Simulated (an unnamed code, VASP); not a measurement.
Two plane-wave programs on Tl

The input INCAR:

```
SYSTEM = Tl
PREC = Accurate
ENCUT = 520
EDIFF = 1E-6
ISMEAR = -1
SIGMA = 0.1
LREAL = .FALSE.
LASPH = .TRUE.
NELM = 60
ALGO = Normal
ISIF = 2
LWAVE = .FALSE.
LCHARG = .FALSE.
GGA = CA
NBANDS = 34
```

Contents of KPOINTS:

```
regular mesh
0
G
  12 12 4
  0 0 0
```

The input POSCAR:

```
Tl
1.0
    3.3326431695      0.0000000000      0.0000000000
   -1.6663215847      2.8861536465      0.0000000000
    0.0000000000      0.0000000000     10.8289609037
Tl
4
Direct
    1.0000000000      1.0000000000      0.0000000000
    1.0000000000      1.0000000000      0.5000000000
    0.3333333333      0.6666666667      0.2500000000
    0.6666666667      0.3333333333      0.7500000000
```

Input for the unnamed code:

```yaml
crystal:
  lattice:
    - [3.3326431695, 0.0, 0.0]
    - [-1.6663215847, 2.8861536465, 0.0]
    - [0.0, 0.0, 10.8289609037]
  atoms:
    - { symbol: Tl, position: [1.0, 1.0, 0.0] }
    - { symbol: Tl, position: [1.0, 1.0, 0.5] }
    - { symbol: Tl, position: [0.3333333333, 0.6666666667, 0.25] }
    - { symbol: Tl, position: [0.6666666667, 0.3333333333, 0.75] }
hamiltonian:
  xc: lda
  pseudopotentials:
    kind: paw
    paw:
      Tl: "pseudopotentials/Tl.paw"
basis:
  ecutwfc: 420
  fft_grid_basis: typed
kpoints:
  mp_grid: { grid: [12, 12, 4], shift: [0, 0, 0] }
magnetization:
  spin_polarized: false
scf:
  occupations: { method: fermi_dirac, width: 0.1 }
  lower_state_search: "off"
output:
  stress: true
  write_density: true
  write_potential: true
  elf: true
  volumetric_format: npy
```

Alike in both runs: task single point; functional LDA; k mesh 12 × 12 × 4; occupations fermi-dirac, width 0.1 eV; no spin polarisation.

```csv
,VASP,unnamed code
version,VASP 6.6.1,unnamed code
potentials or method,"VASP PAW LDA potentials, release 64 (Tl_d), cutoff 520 eV","plane waves (420 eV) with PAW, scalar-relativistic"
valence electrons in the cell,52,52
```

The unnamed code gave:

| Quantity | Value |
| --- | --- |
| pressure (GPa) | 2.0 |
| traceless stress, the component that is largest in VASP (GPa) | 0.05 |

**Question.** What did VASP give for the same quantities?

**Answer.** Pressure (GPa): 2.1; traceless stress, the component that is largest in VASP (GPa): 0.05.

LDA's correlation is that of Perdew and Zunger in VASP and of Perdew and Wang (1992) in the unnamed code.

Spin-orbit coupling is off throughout.
